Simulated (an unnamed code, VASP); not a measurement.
Two plane-wave programs on Ir

```
CELL_PARAMETERS angstrom
2.73949 0.00000 0.00000
-1.36974 2.37247 0.00000
0.00000 0.00000 8.94001
ATOMIC_POSITIONS crystal
Ir 0.00000 0.00000 0.00000
Ir 0.33333 0.66667 0.25000
Ir 0.00000 0.00000 0.50000
Ir 0.66667 0.33333 0.75000
```

Alike in both runs: functional PBE; k mesh 18 × 18 × 6; occupations gaussian, width 0.1 eV; no spin polarisation.

The unnamed code relaxed the structure, and its values are those at the end. VASP's run is a single point on that final structure, the one shown.

```csv
,VASP,unnamed code
version,VASP 6.6.1,unnamed code
potentials or method,"VASP PAW PBE potentials, release 64 (Ir)","scalar-relativistic, plane waves, PAW"
plane-wave cutoff (eV),520,420
valence electrons in the cell,36,68
```

VASP gave:

- gap on the k mesh at the Fermi level (eV): none
- pressure (GPa): 0.5

Problem. Which values does the unnamed code return?

Solution. gap on the k mesh at the Fermi level (eV): none; pressure (GPa): 0.0.

A gap of «none» marks a metal or a gap that the smearing closes. With one functional, cell and mesh, what is left measures potentials, basis and numerics. VASP's potentials hold 36 valence electrons a cell and the unnamed code's 68, so a difference there can come from the potentials and not from the codes.

Neither program's run includes spin-orbit coupling.

Time and hardware:

|  | unnamed code | VASP |
| --- | --- | --- |
| wall time | 52 s | not given |
| run on | 1 thread | 1 core |
| processor | Arm Neoverse V2 | Intel Xeon 6975P-C (Granite Rapids) |
| launch command | `dft run input.yaml --threads 1 --pin off --max-ram 2560MiB --backend cpu --events-out ev --progress --plain --runs-dir out` | `mpirun -np 1 vasp_std > vasp.out` |

Each time is that of a single run on a shared host, so it is rough. The unnamed code's time covers its whole relaxation, of 4 steps. The unnamed code was a development build. These times show the scale of the cost.
